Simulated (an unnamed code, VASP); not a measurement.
**Mo6CO: VASP beside the unnamed code**

The input INCAR:

```
PREC     = Accurate       # precision mode
ENCUT    = 520            # plane-wave cutoff, eV
EDIFF    = 1E-6           # SCF threshold, eV
ISMEAR   = 0              # smearing method
SIGMA    = 0.1            # smearing width, eV
LREAL    = F              # projectors in reciprocal space
LASPH    = T              # aspherical terms in the spheres
NELM     = 80             # most SCF steps
ALGO     = Normal         # electronic algorithm
ISIF     = 2              # what is computed and relaxed
LWAVE    = F              # write WAVECAR
LCHARG   = T              # write CHGCAR
LDIPOL   = T            
IDIPOL   = 3            
DIPOL    = 0.5 0.5 0.343
GGA      = PE             # functional
LELF     = T              # ELF
LVHAR    = T            
LVACPOTAV= T            
NBANDS   = 57             # bands
```

The input KPOINTS:

```
Automatic mesh
0
Gamma
  6 6 1
```

File POSCAR:

```
Mo6CO
1.0
    4.4695765303      0.0000000000      0.0000000000
   -2.2347882651      3.8707668194      0.0000000000
    0.0000000000      0.0000000000     22.2595667262
Mo C O
6 1 1
Direct
    0.6666666667      0.3333333333      0.1796980170
    0.3333333333      0.6666666667      0.2206848206
    0.0000000000      0.0000000000      0.2616716241
    0.6666666667      0.3333333333      0.2990464568
    0.3333333333      0.6666666667      0.3355219825
    0.0000000000      0.0000000000      0.3710569405
    0.1666666667      0.3333333333      0.5134676190
    0.1666666667      0.3333333333      0.5655800439
```

Input for the unnamed code:

```yaml
crystal:
  lattice:
    - [4.4695765303, 0.0, 0.0]
    - [-2.2347882651, 3.8707668194, 0.0]
    - [0.0, 0.0, 22.2595667262]
  atoms:
    - { symbol: Mo, position: [0.6666666667, 0.3333333333, 0.179698017] }
    - { symbol: Mo, position: [0.3333333333, 0.6666666667, 0.2206848206] }
    - { symbol: Mo, position: [0.0, 0.0, 0.2616716241] }
    - { symbol: Mo, position: [0.6666666667, 0.3333333333, 0.2990464568] }
    - { symbol: Mo, position: [0.3333333333, 0.6666666667, 0.3355219825] }
    - { symbol: Mo, position: [0.0, 0.0, 0.3710569405] }
    - { symbol: C, position: [0.1666666667, 0.3333333333, 0.513467619] }
    - { symbol: O, position: [0.1666666667, 0.3333333333, 0.5655800439] }
basis:
  ecutwfc: 420
kpoints:
  mp_grid: { grid: [6, 6, 1] }
hamiltonian:
  xc: pbe
  pseudopotentials: { kind: paw, paw: { folder: soft_1 } }
scf:
  occupations: { method: gaussian, width: 0.1 }
output:
  forces: true
  eigenvalues: true
efield:
  axis: 3
  dipole_correction: true
  ramp_width: 0.04
```

Alike in both runs: task single point; functional PBE; k mesh 6 × 6 × 1; occupations gaussian, width 0.1 eV; no spin polarisation.

```csv
,VASP,unnamed code
version,VASP 6.6.1,unnamed code
potentials or method,"VASP PAW PBE potentials, release 64 (Mo_sv, C, O)","scalar-relativistic, plane waves, PAW"
plane-wave cutoff (eV),520,420
valence electrons in the cell,94,94
```

The unnamed code gave:

| Property | Result |
| --- | --- |
| gap on the k mesh at the Fermi level (eV) | none |
| rms of the force components (eV/Å) | 0.766 |
| work function, face that differs most (eV) | 3.99 |

**Question.** What did VASP give for the same quantities?

**Answer.** gap on the k mesh at the Fermi level (eV): none; rms of the force components (eV/Å): 0.601; work function, face that differs most (eV): 4.03.

Atom by atom the forces differ by 0.223 eV/Å (rms over components). A gap of «none» marks a metal or a gap that the smearing closes.

Noted on VASP's run: the standard files for N, O and F lose accuracy on very short bonds.

Run times:

|  | VASP | unnamed code |
| --- | --- | --- |
| wall time | not given | 29 s |
| run on | 1 core | 2 threads |
| processor | virtual AMD Turin | Arm Neoverse N1 |
| launch command | `mpirun -np 1 vasp_std > vasp.out` | `dft run input.yaml --threads 2 --pin off --max-ram 6144MiB --backend cpu --events-out ev --progress --plain --runs-dir out` |

Each run was timed once on a host shared with other jobs, which can slow it. A time includes anything else that the run computed. The unnamed code was a development build. These times show the scale of the cost.
